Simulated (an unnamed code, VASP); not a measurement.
Two plane-wave programs on Si2Se

The input INCAR:

```
  ALGO = Normal
  EDIFF = 1E-6
  EDIFFG = -0.04
  ENCUT = 600
  GGA = PE
  IBRION = 2
  ISIF = 3
  ISMEAR = 0
  LASPH = True
  LCHARG = False
  LREAL = False
  LWAVE = False
  NELM = 60
  NSW = 90
  PREC = Accurate
  SIGMA = 0.1
```

Contents of KPOINTS:

```
k-points
0
Gamma
  4 4 4
```

The input POSCAR:

```
Si2Se
1.0
    4.8739611500      0.0000000000      0.0000000000
    0.0000000000      4.8739611500      0.0000000000
    0.0000000000      0.0000000000      4.8739611500
Si Se
4 2
Direct
    0.7500000000      0.7500000000      0.7500000000
    0.2500000000      0.2500000000      0.7500000000
    0.2500000000      0.7500000000      0.2500000000
    0.7500000000      0.2500000000      0.2500000000
    0.0000000000      0.0000000000      0.0000000000
    0.5000000000      0.5000000000      0.5000000000
```

Input for the unnamed code:

```yaml
crystal:
  lattice:
    - [4.87396115, 0.0, 0.0]
    - [0.0, 4.87396115, 0.0]
    - [0.0, 0.0, 4.87396115]
  atoms:
    - { symbol: Si, position: [0.75, 0.75, 0.75] }
    - { symbol: Si, position: [0.25, 0.25, 0.75] }
    - { symbol: Si, position: [0.25, 0.75, 0.25] }
    - { symbol: Si, position: [0.75, 0.25, 0.25] }
    - { symbol: Se, position: [0.0, 0.0, 0.0] }
    - { symbol: Se, position: [0.5, 0.5, 0.5] }
basis:
  ecutwfc: 420
kpoints:
  mp_grid: { grid: [4, 4, 4] }
hamiltonian:
  xc: pbe
scf:
  occupations: { method: gaussian, width: 0.1 }
  lower_state_search: "off"
output:
  forces: true
  stress: true
  eigenvalues: true
relax:
  adjacent_minimum: "off"
  f_tol: 0.04
  max_steps: 70
  cell: { stress_tol: 0.4 }
```

Alike in both runs: task relaxation of cell and atoms; functional PBE; k mesh 4 × 4 × 4; occupations gaussian, width 0.1 eV; no spin polarisation.

```csv
,VASP,unnamed code
version,VASP 6.6.1,unnamed code
potentials or method,"VASP PAW PBE potentials, release 64 (Si, Se), cutoff 600 eV","scalar-relativistic, plane waves, PAW"
valence electrons in the cell,28,48
```

VASP gave:

- gap on the k mesh at the Fermi level, each at its own relaxed structure (eV): none
- relaxed volume (Å³/atom): 30.25
- relaxed cell length with the largest relative difference (Å): 5.662

What did the unnamed code give for the same quantities?

gap on the k mesh at the Fermi level, each at its own relaxed structure (eV): none; relaxed volume (Å³/atom): 30.10; relaxed cell length with the largest relative difference (Å): 5.652.

A gap of «none» marks a metal or a gap that the smearing closes. VASP's potentials hold 28 valence electrons a cell and the unnamed code's 48, so a difference there can come from the potentials and not from the codes.

Noted on VASP's run: the volume moved by over 15 %.

Run times:

- unnamed code: 14 s of wall time on 1 thread of an Intel Xeon 6975P-C (Granite Rapids), started by `dft run input.yaml --threads 1 --pin off --max-ram 2560MiB --backend cpu --events-out ev --progress --plain --runs-dir out`.

Each time is that of a single run on a shared host, so it is rough. The unnamed code's time covers its whole relaxation, of 8 steps. The unnamed code was a development build. These times show the scale of the cost.
